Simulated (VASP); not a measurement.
A run of VASP 6.6.1 is set up as follows.

The input INCAR:

```
SYSTEM = BO
  PREC = Accurate
  ENCUT = 600
  EDIFF = 1E-6
  ISMEAR = 0
  SIGMA = 0.1
  LREAL = .False.
  LASPH = .True.
  NELM = 120
  ALGO = Normal
  ISIF = 2
  LWAVE = .False.
  LCHARG = .False.
  GGA = PE
  NBANDS = 12
  GGA_COMPAT = .False.
```

File KPOINTS:

```
regular mesh
0
Gamma
  22 22 22
  0 0 0
```

POSCAR

```
BO
1.0
    2.4035946597      0.0000000000      0.0000000000
    0.0000000000      2.4035946597      0.0000000000
    0.0000000000      0.0000000000      2.4035946597
B O
1 1
Direct
    0.5000000000      0.5000000000      0.5000000000
    0.0000000000      0.0000000000      0.0000000000
```

Potentials or basis: VASP PAW PBE potentials, release 64 (B, O).

Run with:

```console
$ cat potpaw_PBE.64/B/POTCAR potpaw_PBE.64/O/POTCAR > POTCAR
$ mpirun -np 1 vasp_std > vasp.out
```

(1) Estimate the pressure.

(2) Estimate the band gap on the k mesh.

## Answers

(1) -0.4 GPa.

(2) zero (an odd number of electrons rules out a gap without spin polarisation).

Caveat: an odd number of electrons without spin polarisation forces a metal; a magnetic or distorted state may lie lower.

Run time: the PBE single point behind this (2 atoms in its input) needed 67 s on one MPI rank of Intel Xeon 8481C. The host was shared with other jobs.
